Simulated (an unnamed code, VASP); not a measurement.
# One calculation of Ir, two programs

```
Ir
1.0
     0.00000    5.41295    0.00000
    -4.68775   -2.70648    0.00000
     0.00000    0.00000   32.42210
Ir
12
Direct
  0.00000 0.00000 0.33927
  0.00000 0.50000 0.33927
  0.50000 0.00000 0.33927
  0.50000 0.50000 0.33927
  0.33315 0.16594 0.40534
  0.33279 0.66685 0.40534
  0.83333 0.16667 0.40588
  0.83406 0.66721 0.40534
  0.66968 0.33456 0.47155
  0.66544 0.83512 0.47155
  0.16488 0.33032 0.47155
  0.16667 0.83333 0.47389
```

Alike in both runs: task single point; functional PBEsol; dispersion D4; k mesh 9 × 9 × 1; occupations methfessel-paxton of order 1, width 0.1 eV; no spin polarisation.

|  | VASP | unnamed code |
| --- | --- | --- |
| version | VASP 6.6.1 | unnamed code |
| potentials or method | VASP PAW PBE potentials, release 64 (Ir) | scalar-relativistic, plane waves, PAW |
| plane-wave cutoff (eV) | 400 | 420 |
| valence electrons in the cell | 108 | 204 |

The unnamed code gave:

| Item | Value |
| --- | --- |
| gap on the k mesh at the Fermi level (eV) | none |
| rms of the force components (eV/Å) | 0.191 |

Q: What did VASP give for the same quantities?

A: gap on the k mesh at the Fermi level (eV): none; rms of the force components (eV/Å): 0.187.

VASP's potentials were made for PBE, not for PBEsol, and the unnamed code warns of the same on its side. Atom by atom the forces differ by 0.030 eV/Å (rms over components). A gap of «none» marks a metal or a gap that the smearing closes. VASP's potentials hold 108 valence electrons a cell and the unnamed code's 204, so a difference there can come from the potentials and not from the codes.

Spin-orbit coupling is off throughout.

Time and hardware:

- unnamed code: 13 s of wall time on 1 NVIDIA H100 GPU, with 2 threads of an AMD EPYC 7R13 (Zen 3).

Each time is that of a single run on a shared host, so it is rough. A time includes anything else that the run computed. The unnamed code was a development build.
